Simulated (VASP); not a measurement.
# HfC (Fm-3m) in VASP: further runs

Aim: see how the results for HfC move with the level of theory and the settings. Levels: PBEsol+D3(BJ), BLYP. Tasks: single point.

Everything below comes from runs of VASP 6.6.1. Logs are shortened: lines on timing, memory, paths and dates and some standing lists are left out, and cuts for length are marked.

**1. The cell of the first run**

Symmetry: Fm-3m, No. 225, cubic system. The conventional cell has a = 4.650 Å, b = 4.650 Å, c = 4.650 Å, α = 90.00°, β = 90.00°, γ = 90.00°. Hf (site symmetry m-3m) has 6 C at 2.33 Å within 3.1 Å. Within 3.1 Å of C (site symmetry m-3m) lie 6 Hf at 2.33 Å.

**2. Single point, PBEsol+D3(BJ)**

The input, INCAR:

```
SYSTEM = HfC
ALGO = Normal
EDIFF = 1E-6
ENCUT = 600
GGA = PS
GGA_COMPAT = .FALSE.
ISIF = 2
ISMEAR = 0
IVDW = 12
LASPH = .TRUE.
LCHARG = .FALSE.
LREAL = .FALSE.
LWAVE = .FALSE.
NBANDS = 14
NELM = 120
PREC = Accurate
SIGMA = 0.05
```

The input, KPOINTS:

```
k-points
0
G
  8 8 8
  0 0 0
```

The input, POSCAR:

```
HfC
1.0
    0.0000000000      2.3250013489      2.3250013489
    2.3250013489      0.0000000000      2.3250013489
    2.3250013489      2.3250013489      0.0000000000
Hf C
1 1
Direct
    0.5000000000      0.5000000000      0.5000000000
    0.0000000000      0.0000000000      0.0000000000
```

Potentials or basis: VASP PAW PBE potentials, release 64 (Hf_pv, C).

The run is started by

```console
cat potpaw_PBE.64/Hf_pv/POTCAR potpaw_PBE.64/C/POTCAR > POTCAR
mpirun -np 1 vasp_std > vasp.out
```

OUTCAR:

```text
SYSTEM = HfC
   EDIFF = 1E-6
   ENCUT = 600
   GGA = PS
   ISIF = 2
   ISMEAR = 0
   IVDW = 12
   LASPH = .TRUE.
   LREAL = .FALSE.
   NELM = 120
   PREC = Accurate
 IVDW          = 12

 ion  position               nearest neighbor table
   1  0.500  0.500  0.500-   2 2.33   2 2.33   2 2.33   2 2.33   2 2.33   2 2.33
   2  0.000  0.000  0.000-   1 2.33   1 2.33   1 2.33   1 2.33   1 2.33   1 2.33

  LATTYP: Found a face centered cubic cell.
 ALAT       =     4.6500026978

  Lattice vectors:

 A1 = (   0.0000000000,   2.3250013489,   2.3250013489)
 A2 = (   2.3250013489,   0.0000000000,   2.3250013489)
 A3 = (   2.3250013489,   2.3250013489,   0.0000000000)

Analysis of symmetry for initial positions (statically):
=====================================================================
 Subroutine PRICEL returns:
 Original cell was already a primitive cell.

 Routine SETGRP: Setting up the symmetry group for a
 face centered cubic supercell.

 Subroutine GETGRP returns: Found 48 space group operations
 (whereof 48 operations were pure point group operations)
 out of a pool of 48 trial point group operations.

The static configuration has the point symmetry O_h .

Analysis of symmetry for dynamics (positions and initial velocities):
=====================================================================
 Subroutine PRICEL returns:
 Original cell was already a primitive cell.

 Routine SETGRP: Setting up the symmetry group for a
 face centered cubic supercell.

 Subroutine GETGRP returns: Found 48 space group operations
 (whereof 48 operations were pure point group operations)
 out of a pool of 48 trial point group operations.

The dynamic configuration has the point symmetry O_h .

 Subroutine INISYM returns: Found 48 space group operations
 (whereof 48 operations are pure point group operations),
 and found     1 'primitive' translations

----------------------------------------------------------------------------------------

                                     Primitive cell

  volume of cell :      25.1362

  direct lattice vectors                    reciprocal lattice vectors
     0.000000000  2.325001349  2.325001349    -0.215053639  0.215053639  0.215053639
     2.325001349  0.000000000  2.325001349     0.215053639 -0.215053639  0.215053639
     2.325001349  2.325001349  0.000000000     0.215053639  0.215053639 -0.215053639

  length of vectors
     3.288048440  3.288048440  3.288048440     0.372483829  0.372483829  0.372483829

  position of ions in fractional coordinates (direct lattice)
     0.500000000  0.500000000  0.500000000
     0.000000000  0.000000000  0.000000000

  ion indices of the primitive-cell ions
   primitive index   ion index
                 1           1
                 2           2

----------------------------------------------------------------------------------------

 KPOINTS: k-points

Automatic generation of k-mesh.
 Grid dimensions read from file:
 generate k-points for:    8    8    8

 Generating k-lattice:

  Cartesian coordinates                     Fractional coordinates (reciprocal lattice)
    -0.026881705  0.026881705  0.026881705     0.125000000  0.000000000  0.000000000
     0.026881705 -0.026881705  0.026881705     0.000000000  0.125000000  0.000000000
     0.026881705  0.026881705 -0.026881705     0.000000000  0.000000000  0.125000000

  Length of vectors
     0.046560479  0.046560479  0.046560479

  Shift w.r.t. Gamma in fractional coordinates (k-lattice)
     0.000000000  0.000000000  0.000000000

 Subroutine IBZKPT returns following result:
 ===========================================

 Found     29 irreducible k-points:

 Following reciprocal coordinates:
            Coordinates               Weight
  0.000000  0.000000  0.000000      1.000000
  0.125000  0.000000  0.000000      8.000000
  0.250000  0.000000  0.000000      8.000000
  0.375000  0.000000  0.000000      8.000000
  0.500000  0.000000  0.000000      4.000000
  0.125000  0.125000  0.000000      6.000000
[... 16 lines left out ...]
  0.500000  0.250000  0.125000     48.000000
 -0.375000  0.250000  0.125000     24.000000
 [... further k-points ...]
   k-points           NKPTS =     29   k-points in BZ     NKDIM =     29   number of bands    NBANDS=     14
   number of dos      NEDOS =    301   number of ions     NIONS =      2
   total plane-waves  NPLWV =  21952
   dimension x,y,z NGX =    28 NGY =   28 NGZ =   28
   dimension x,y,z NGXF=    56 NGYF=   56 NGZF=   56
   ions per type =               1   1
   NGX,Y,Z   is equivalent  to a cutoff of  14.16, 14.16, 14.16 a.u.
   NGXF,Y,Z  is equivalent  to a cutoff of  28.31, 28.31, 28.31 a.u.
 SYSTEM =  HfC
   PREC   = accura    normal or accurate (medium, high low for compatibility)
   ISTART =      0    job   : 0-new  1-cont  2-samecut
   ICHARG =      2    charge: 1-file 2-atom 10-const
   ISPIN  =      1    spin polarized calculation?
   LNONCOLLINEAR =      F non collinear calculations
   LSORBIT =      F    spin-orbit coupling
   LASPH  =      T    aspherical Exc in radial PAW
   ENCUT  =  600.0 eV  44.10 Ry    6.64 a.u.   6.57  6.57  6.57*2*pi/ulx,y,z
   NELM   =    120;   NELMIN=  2; NELMDL= -5     # of ELM steps
   EDIFF  = 0.1E-05   stopping-criterion for ELM
   LREAL  =      F    real-space projection
   EDIFFG = 0.1E-04   stopping-criterion for IOM
   NSW    =      0    number of steps for IOM
   IBRION =     -1    ionic relax: 0-MD 1-quasi-New 2-CG
   NFREE  =      0    steps in history (QN), initial steepest desc. (CG)
   ISIF   =      2    stress and relaxation
   ISYM   =      2    0-nonsym 1-usesym 2-fastsym
   POTIM  = 0.5000    time-step for ionic-motion
   TEBEG  =    0.0;   TEEND  =   0.0 temperature during run
   PSTRESS=    0.0 pullay stress
   NELECT =      14.0000    total number of electrons
   NUPDOWN=      -1.0000    fix difference up-down
   EMIN   =  10.00;   EMAX   =-10.00  energy-range for DOS
   EFERMI =   0.00;   METHOD = LEGACY
   ISMEAR =     0;   SIGMA  =   0.05  broadening in eV -4-tet -1-fermi 0-gaus
   EFERMI_NEDOS =   21; number of points for ismear=-14 and -15
   IALGO  =     38    algorithm
   IMIX   =      4    mixing-type and parameters
     AMIX     =   0.40;   BMIX     =  1.00
     AMIX_MAG =   1.60;   BMIX_MAG =  1.00
  volume/ion in A,a.u.               =      12.57        84.81
  Fermi-wavevector in a.u.,A,eV,Ry     =   1.346948  2.545363 24.684643  1.814270
  Thomas-Fermi vector in A             =   2.474739
   LORBIT       =      0    0 simple, 1 ext, 2 COOP (PROOUT), +10 PAW based schemes
   GGA     = PS    functional components
   LHFCALC =     F    Hartree Fock is set to
   AEXX    =    0.0000 exact exchange contribution
   IVDW    =    12    specifies the selected vdW correction
   LEPSILON=     F    determine dielectric tensor
   LRPA    =     F    only Hartree local field effects (RPA)
 non-spin polarized calculation
 Gauss-broadening in eV      SIGMA  =   0.05
  energy-cutoff  :      600.00
  volume of cell :       25.14
 maximum number of plane-waves:       869
 NGX is ok and might be reduce to    28

 number of electron      14.0000000 magnetization

 Free energy of the ion-electron system (eV)
  ---------------------------------------------------
  ext. energy  EPLUGINS =         0.00000000
  ---------------------------------------------------
  free energy    TOTEN  =       -22.17637464 eV

  energy without entropy =      -22.17572468  energy(sigma->0) =      -22.17604966

 E-fermi :   5.7505     XC(G=0): -12.4201

 val. band max:        5.7300425379   @ k =   0.5000   0.5000   0.0000
 cond. band min:       5.7885551541   @ k =   0.1250   0.1250   0.0000
 fundamental gap:      0.0585126163
 Fermi energy:         5.7504844957

 k-point     1 :       0.0000    0.0000    0.0000
  band No.  band energies     occupation
      1     -23.6964      2.00000
      2     -23.6964      2.00000
      3     -23.6964      2.00000
      4      -6.4808      2.00000
      5       6.8366      0.00000
      6       6.8366      0.00000
      7       6.8366      0.00000
      8       7.1498      0.00000
      9       7.1498      0.00000
     10       7.1498      0.00000
     11       9.1690      0.00000
     12       9.1690      0.00000
     13      12.6373      0.00000
     14      16.7499      0.00000

 k-point     2 :       0.1250    0.0000    0.0000
  band No.  band energies     occupation
      1     -23.8028      2.00000
      2     -23.7067      2.00000
      3     -23.7067      2.00000
      4      -6.0911      2.00000
      5       4.9982      2.00000
      6       5.5017      2.00000
      7       5.5017      2.00000
      8       7.7146      0.00000
      9       7.7146      0.00000
     10       8.0940      0.00000
     11      10.7483      0.00000
     12      10.7483      0.00000
     13      13.4532      0.00000
     14      17.8086      0.00000

 k-point     3 :       0.2500    0.0000    0.0000
  band No.  band energies     occupation
      1     -24.0502      2.00000
      2     -23.7314      2.00000
      3     -23.7314      2.00000
      4      -5.0413      2.00000
      5       2.7694      2.00000
      6       4.0586      2.00000
      7       4.0586      2.00000
      8       8.7735      0.00000
      9       8.8144      0.00000
     10       8.8144      0.00000
     11      13.3482      0.00000
     12      13.3482      0.00000
     13      14.8077      0.00000
     14      19.5463      0.00000
[... 324 lines left out ...]
 k-point    23 :       0.5000    0.2500    0.1250
  band No.  band energies     occupation
      1     -24.2241      2.00000
      2     -23.9262      2.00000
      3     -23.8046      2.00000
      4      -3.6716      2.00000
      5       1.1561      2.00000
      6       3.2043      2.00000
      7       3.5545      2.00000
      8       8.3993      0.00000
      9      11.2025      0.00000
     10      11.4873      0.00000
     11      13.1265      0.00000
     12      15.1244      0.00000
     13      17.4894      0.00000
     14      18.7642      0.00000

 k-point    24 :      -0.3750    0.2500    0.1250
  band No.  band energies     occupation
      1     -24.2779      2.00000
      2     -23.9442      2.00000
      3     -23.8254      2.00000
      4      -3.2826      2.00000
      5       0.8003      2.00000
      6       3.0416      2.00000
      7       3.3274      2.00000
      8       9.6781      0.00000
      9       9.9849      0.00000
     10      11.8200      0.00000
     11      14.6880      0.00000
     12      15.3285      0.00000
     13      16.7923      0.00000
     14      19.0223      0.00000

 [... further k-points ...]

------------------------ aborting loop because EDIFF is reached ----------------------------------------

 Edisp (eV)   -0.72928

 E8    (eV) :    -0.5160

  FORCE on cell =-STRESS in cart. coord.  units (eV):
  Direction    XX          YY          ZZ          XY          YZ          ZX
  --------------------------------------------------------------------------------------
  -------------------------------------------------------------------------------------
  Total      -1.84002    -1.84002    -1.84002     0.00000     0.00000     0.00000
  in kB    -117.28272  -117.28272  -117.28272     0.00000     0.00000     0.00000
  external pressure =     -117.28 kB  Pullay stress =        0.00 kB

 VOLUME and BASIS-vectors are now :
 -----------------------------------------------------------------------------
  energy-cutoff  :      600.00
  volume of cell :       25.14
      direct lattice vectors                 reciprocal lattice vectors
     0.000000000  2.325001349  2.325001349    -0.215053639  0.215053639  0.215053639
     2.325001349  0.000000000  2.325001349     0.215053639 -0.215053639  0.215053639
     2.325001349  2.325001349  0.000000000     0.215053639  0.215053639 -0.215053639

 POSITION                                       TOTAL-FORCE (eV/Angst)
 -----------------------------------------------------------------------------------
      2.32500      2.32500      2.32500        -0.000000     -0.000000     -0.000000
      0.00000      0.00000      0.00000         0.000000      0.000000      0.000000
 -----------------------------------------------------------------------------------
    total drift:                                0.000000      0.000000      0.000000

  FREE ENERGIE OF THE ION-ELECTRON SYSTEM (eV)
  ---------------------------------------------------
  free  energy   TOTEN  =       -22.9056568637 eV

  energy  without entropy=      -22.9050068959  energy(sigma->0) =      -22.90533188
```

It took 8 s on 1 thread of Intel Xeon 8481C, shared host; peak memory 0.17 GiB.

What came out:

```yaml
Free_energy: -22.9057 eV
Pressure: -11.7 GPa
Band_gap_on_the_k_mesh: zero (bands 7 and 8 overlap by 1.45 eV)
Dispersion_energy_per_atom: -0.365 eV
```

Levels at points of the mesh, in eV from the Fermi level:
```tsv
k point	band 3	band 4	band 5	band 6	band 7	band 8	band 9	band 10	band 11	band 12
(0.00, 0.00, 0.00)	-29.45	-12.23	1.09	1.09	1.09	1.40	1.40	1.40	3.42	3.42
(0.50, 0.00, 0.00)	-29.52	-8.43	-6.12	-2.93	-2.93	5.35	5.35	5.82	6.57	11.47
(0.50, 0.50, 0.00)	-29.68	-10.30	-2.53	-1.77	-0.02	-0.02	5.35	6.77	6.77	8.40
```

Caveat: the cell stands under tension; the PAW data sets were made with another functional, which shifts forces and pressure a little; spin-orbit coupling is left out, which moves the levels of the heavy elements.

**3. Single point, PBEsol+D3(BJ) (12.22 Å³/atom)**

This run uses another cell than the first one, of 12.22 Å³/atom.

The input, INCAR:

```
SYSTEM = HfC
ALGO = Normal
EDIFF = 1E-6
ENCUT = 600
GGA = PS
GGA_COMPAT = .False.
ISIF = 2
ISMEAR = 0
IVDW = 12
LASPH = .True.
LCHARG = .False.
LREAL = .False.
LWAVE = .False.
NBANDS = 14
NELM = 120
PREC = Accurate
SIGMA = 0.05
```

The input, KPOINTS:

```
k-points
0
Gamma
  8 8 8
  0 0 0
```

The input, POSCAR:

```
HfC
1.0
    0.0000000000      2.3031034367      2.3031034367
    2.3031034367      0.0000000000      2.3031034367
    2.3031034367      2.3031034367      0.0000000000
Hf C
1 1
Direct
    0.5000000000      0.5000000000      0.5000000000
    0.0000000000      0.0000000000      0.0000000000
```

Potentials or basis: VASP PAW PBE potentials, release 64 (Hf_pv, C).

The run is started by

```console
cat potpaw_PBE.64/Hf_pv/POTCAR potpaw_PBE.64/C/POTCAR > POTCAR
mpirun -np 1 vasp_std > vasp.out
```

Run time: 12 s. Hardware: 1 thread of Intel Xeon 8481C, shared host; peak memory 0.17 GiB.

It converged, with:

* Free energy: -22.9426 eV
* Pressure: -5.2 GPa
* Band gap on the k mesh: zero (bands 7 and 8 overlap by 1.47 eV)
* Dispersion energy per atom: -0.375 eV

Levels at points of the mesh, in eV from the Fermi level:
| k point | band 5 | band 6 | band 7 | band 8 | band 9 | band 10 |
| --- | --- | --- | --- | --- | --- | --- |
| (0.00, 0.00, 0.00) | 1.09 | 1.09 | 1.09 | 1.40 | 1.40 | 1.40 |
| (0.50, 0.00, 0.00) | -6.25 | -3.04 | -3.04 | 5.51 | 5.51 | 6.00 |
| (0.50, 0.50, 0.00) | -2.50 | -1.88 | 0.00 | 0.00 | 5.51 | 7.00 |

Caveat: the cell stands under tension; the PAW data sets were made with another functional, which shifts forces and pressure a little; spin-orbit coupling is left out, which moves the levels of the heavy elements.

**4. Single point, BLYP (12.72 Å³/atom)**

This run uses another cell than the first one, of 12.72 Å³/atom.

The input, INCAR:

```
SYSTEM = HfC
AGGAC = 1.0 ; AGGAX = 1.0
ALDAC = 0.0 ; ALDAX = 1.0
ALGO = Normal ; EDIFF = 1E-6
ENCUT = 600 ; GGA = B5
GGA_COMPAT = .FALSE. ; ISIF = 2
ISMEAR = 0 ; LASPH = .TRUE.
LCHARG = .FALSE. ; LREAL = .FALSE.
LWAVE = .FALSE. ; NBANDS = 14
NELM = 120 ; PREC = Accurate
SIGMA = 0.05
```

The input, KPOINTS:

```
k-points
0
G
  8 8 8
  0 0 0
```

The input, POSCAR:

```
HfC
1.0
    0.0000000000      2.3341898730      2.3341898730
    2.3341898730      0.0000000000      2.3341898730
    2.3341898730      2.3341898730      0.0000000000
Hf C
1 1
Direct
    0.5000000000      0.5000000000      0.5000000000
    0.0000000000      0.0000000000      0.0000000000
```

The run is started by

```console
cat potpaw_PBE.64/Hf_pv/POTCAR potpaw_PBE.64/C/POTCAR > POTCAR
mpirun -np 1 vasp_std > vasp.out
```

Run time: 19 s. Hardware: 1 thread of Intel Xeon 8481C, shared host; peak memory 0.16 GiB.

The run converged. Its results:

| Property | Result |
| --- | --- |
| Free energy | -19.1302 eV |
| Pressure | 4.6 GPa |
| Band gap on the k mesh | zero (bands 7 and 8 overlap by 1.36 eV) |

Levels at points of the mesh, in eV from the Fermi level:
```
           k point  band 3  band 4  band 5  band 6  band 7  band 8  band 9  band 10  band 11  band 12
(0.00, 0.00, 0.00)  -29.58  -12.06    1.02    1.02    1.02    1.43    1.43     1.43     3.35     3.35
(0.50, 0.00, 0.00)  -29.65   -8.47   -5.87   -2.90   -2.90    5.17    5.17     5.68     6.94    11.12
(0.50, 0.50, 0.00)  -29.80  -10.28   -2.37   -1.55   -0.02   -0.02    5.18     6.51     6.51     8.46
```

Caveat: the cell stands under pressure; the PAW data sets were made with another functional, which shifts forces and pressure a little; spin-orbit coupling is left out, which moves the levels of the heavy elements.

**5. Single point, PBEsol+D3(BJ) (11.74 Å³/atom)**

This run uses another cell than the first one, of 11.74 Å³/atom.

The input, INCAR:

```
ALGO = Normal
EDIFF = 1E-6
ENCUT = 600
GGA = PS
GGA_COMPAT = False
ISIF = 2
ISMEAR = 0
IVDW = 12
LASPH = True
LCHARG = False
LREAL = False
LWAVE = False
NBANDS = 14
NELM = 120
PREC = Accurate
SIGMA = 0.05
```

The input, KPOINTS:

```
k-points
0
Gamma
  8 8 8
```

The input, POSCAR:

```
HfC
1.0
    0.0000000000      2.2725951632      2.2725951632
    2.2725951632      0.0000000000      2.2725951632
    2.2725951632      2.2725951632      0.0000000000
Hf C
1 1
Direct
    0.5000000000      0.5000000000      0.5000000000
    0.0000000000      0.0000000000      0.0000000000
```

The run is started by

```console
cat potpaw_PBE.64/Hf_pv/POTCAR potpaw_PBE.64/C/POTCAR > POTCAR
mpirun -np 1 vasp_std > vasp.out
```

It took 5.6 s on 1 thread of Intel Xeon 8481C, shared host; peak memory 0.17 GiB.

Results (log left out):

| Item | Value |
| --- | --- |
| Free energy | -22.9425 eV |
| Pressure | 5.3 GPa |
| Band gap on the k mesh | zero (bands 7 and 8 overlap by 1.49 eV) |
| Dispersion energy per atom | -0.391 eV |

Levels at points of the mesh, in eV from the Fermi level:
```
           k point  band 4  band 5  band 6  band 7  band 8  band 9  band 10  band 11
(0.00, 0.00, 0.00)  -12.59    1.11    1.11    1.11    1.40    1.40     1.40     3.62
(0.50, 0.00, 0.00)   -8.36   -6.45   -3.19   -3.19    5.74    5.74     6.26     6.91
(0.50, 0.50, 0.00)  -10.63   -2.45   -2.03    0.05    0.05    5.75     7.33     7.33
```

Caveat: the cell stands under pressure; the PAW data sets were made with another functional, which shifts forces and pressure a little; spin-orbit coupling is left out, which moves the levels of the heavy elements.

**6. The runs side by side**

```tsv
level	cell	gap on the mesh (eV)	pressure (GPa)
PBEsol+D3(BJ)	a = 3.288 Å, angles 60.0°, 2 atoms	none	-11.7
PBEsol+D3(BJ)	a = 3.257 Å, angles 60.0°, 2 atoms	none	-5.2
BLYP	a = 3.301 Å, angles 60.0°, 2 atoms	none	4.6
PBEsol+D3(BJ)	a = 3.214 Å, angles 60.0°, 2 atoms	none	5.3
```

Alike in all rows: task single point; potentials or basis VASP PAW PBE potentials, release 64 (Hf_pv, C); no spin polarisation; k mesh 8 × 8 × 8; cutoff (eV) 600; smearing gaussian 0.05 eV.

Caveats: the PAW data sets were made with another functional, which shifts forces and pressure a little; spin-orbit coupling is left out, which moves the levels of the heavy elements; the cell stands under tension (at least some runs); the cell stands under pressure (at least some runs).

Absolute energies hang on the potentials; compare differences alone.

The gap in the log of VASP goes by the Fermi energy; the results here count the filled bands.